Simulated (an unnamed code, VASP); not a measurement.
## Two plane-wave programs on Ag3B4

The input INCAR:

```
PREC     = Accurate       # precision mode
ENCUT    = 520            # plane-wave cutoff, eV
EDIFF    = 1E-6           # SCF threshold, eV
ISMEAR   = 0              # smearing method
SIGMA    = 0.1            # smearing width, eV
LREAL    = False          # projectors in reciprocal space
LASPH    = True           # aspherical terms in the spheres
NELM     = 60             # most SCF steps
ALGO     = Normal         # electronic algorithm
ISIF     = 2              # what is computed and relaxed
LWAVE    = False          # write WAVECAR
LCHARG   = False          # write CHGCAR
GGA      = PE             # functional
NBANDS   = 32             # bands
```

The input KPOINTS:

```
Automatic mesh
0
Gamma
  6 6 4
```

File POSCAR:

```
Ag3B4
1.0
    4.2688662400      0.0000000000      0.0000000000
   -2.1344331200      3.6969466100      0.0000000000
    0.0000000000      0.0000000000      5.9306396700
Ag B
3 4
Direct
    0.0000000000      0.0000000000      0.0000000000
    0.3333333300      0.6666666700      0.1327233700
    0.6666666700      0.3333333300      0.8672766300
    0.5000000000      0.0000000000      0.5000000000
    0.0000000000      0.5000000000      0.5000000000
    0.5000000000      0.5000000000      0.5000000000
    0.0000000000      0.0000000000      0.5000000000
```

Input for the unnamed code:

```yaml
crystal:
  lattice:
    - [4.26886624, 0.0, 0.0]
    - [-2.13443312, 3.69694661, 0.0]
    - [0.0, 0.0, 5.93063967]
  atoms:
    - { symbol: Ag, position: [0.0, 0.0, 0.0] }
    - { symbol: Ag, position: [0.33333333, 0.66666667, 0.13272337] }
    - { symbol: Ag, position: [0.66666667, 0.33333333, 0.86727663] }
    - { symbol: B, position: [0.5, 0.0, 0.5] }
    - { symbol: B, position: [0.0, 0.5, 0.5] }
    - { symbol: B, position: [0.5, 0.5, 0.5] }
    - { symbol: B, position: [0.0, 0.0, 0.5] }
basis:
  ecutwfc: 420
kpoints:
  mp_grid: { grid: [6, 6, 4] }
hamiltonian:
  xc: pbe
scf:
  occupations: { method: gaussian, width: 0.1 }
  lower_state_search: "off"
output:
  forces: true
  stress: true
  eigenvalues: true
```

Alike in both runs: task single point; functional PBE; k mesh 6 × 6 × 4; occupations gaussian, width 0.1 eV; no spin polarisation.

```csv
,VASP,unnamed code
version,VASP 6.6.1,unnamed code
potentials or method,"VASP PAW PBE potentials, release 64 (Ag, B)","scalar-relativistic, plane waves, PAW"
plane-wave cutoff (eV),520,420
valence electrons in the cell,45,69
```

VASP gave:

* gap on the k mesh at the Fermi level (eV): none
* pressure (GPa): -7.6
* traceless stress, the component that is largest in VASP (GPa): 9.73
* rms of the force components (eV/Å): 0.414

Problem. Estimate the unnamed code's values.

Solution. gap on the k mesh at the Fermi level (eV): none; pressure (GPa): -7.5; traceless stress, the component that is largest in VASP (GPa): 9.59; rms of the force components (eV/Å): 0.421.

Atom by atom the forces differ by 0.007 eV/Å (rms over components). A gap of «none» marks a metal or a gap that the smearing closes. VASP's potentials hold 45 valence electrons a cell and the unnamed code's 69, so a difference there can come from the potentials and not from the codes.

How long it took:

- unnamed code: 3.5 s of wall time on 1 thread of an Arm Neoverse V2, started by `dft run input.yaml --threads 1 --pin off --max-ram 2560MiB --backend cpu --events-out ev --progress --plain --runs-dir out`.

Each time is that of a single run on a host shared with other jobs, which can slow it. A run may also have computed things that aren't shown. The unnamed code was a development build. These times show the scale of the cost.
